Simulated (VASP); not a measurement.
Write the native input for VASP 6.6.1 that does the following.

| Quantity | Value |
| --- | --- |
| Task | single point |
| Functional | PBE |
| Potentials or basis | VASP PAW PBE potentials, release 64 (Na_pv, Te) |
| Cutoff | 520 eV |
| k mesh | 6 × 6 × 2 |
| Occupations | gaussian, width 0.2 eV |
| Spin | no spin polarisation |
| Dipole correction | no |
| Further INCAR settings | ALGO = Normal; EDIFF = 1e-06; NBANDS = 28 |

The structure of NaTe2 lies in POSCAR:

```
NaTe2
1.0
    4.5047129354      0.0813292275      0.0163019624
    0.0808796369      4.4983669588      0.0126318566
    0.0361744491      0.0287130667      9.9965906178
Na Te
2 4
Direct
    0.0014258290     -0.0002760234      0.2499818009
   -0.0059239588      0.0025018727      0.7500288080
    0.5020878755     -0.0046740932     -0.0002988238
    0.4999155643      0.0035772875      0.5002767577
    0.0021763300      0.4962061514     -0.0002290109
    0.0003183600      0.5026648051      0.5002404681
```

These files were run (other wordings do the same):

INCAR

```
SYSTEM = NaTe2
PREC = Accurate ; ENCUT = 520
EDIFF = 1E-6 ; ISMEAR = 0
SIGMA = 0.2 ; LREAL = .FALSE.
LASPH = .TRUE. ; NELM = 80
ALGO = Normal ; ISIF = 2
LWAVE = .FALSE. ; LCHARG = .TRUE.
GGA = PE ; LELF = .TRUE.
LVHAR = .TRUE. ; NBANDS = 28
```

KPOINTS

```
Automatic mesh
0
G
  6 6 2
  0 0 0
```

Potentials or basis: VASP PAW PBE potentials, release 64 (Na_pv, Te).

Launch:

```bash
$ cat potpaw_PBE.64/Na_pv/POTCAR potpaw_PBE.64/Te/POTCAR > POTCAR
$ mpirun -np 1 vasp_std > vasp.out
```

Results of the run:

| Property | Result |
| --- | --- |
| Pressure | -0.1 GPa |
| Largest force | 0.016 eV/Å |
| Band gap on the k mesh | zero (bands 19 and 20 overlap by 4.17 eV) |

Caveat: spin-orbit coupling is left out, which moves the levels of the heavy elements.

Wall time 110 s on 1 thread of Intel(R) Xeon(R) 6975P-C (Granite Rapids), with other jobs on the host, peak memory 0.4 GiB.
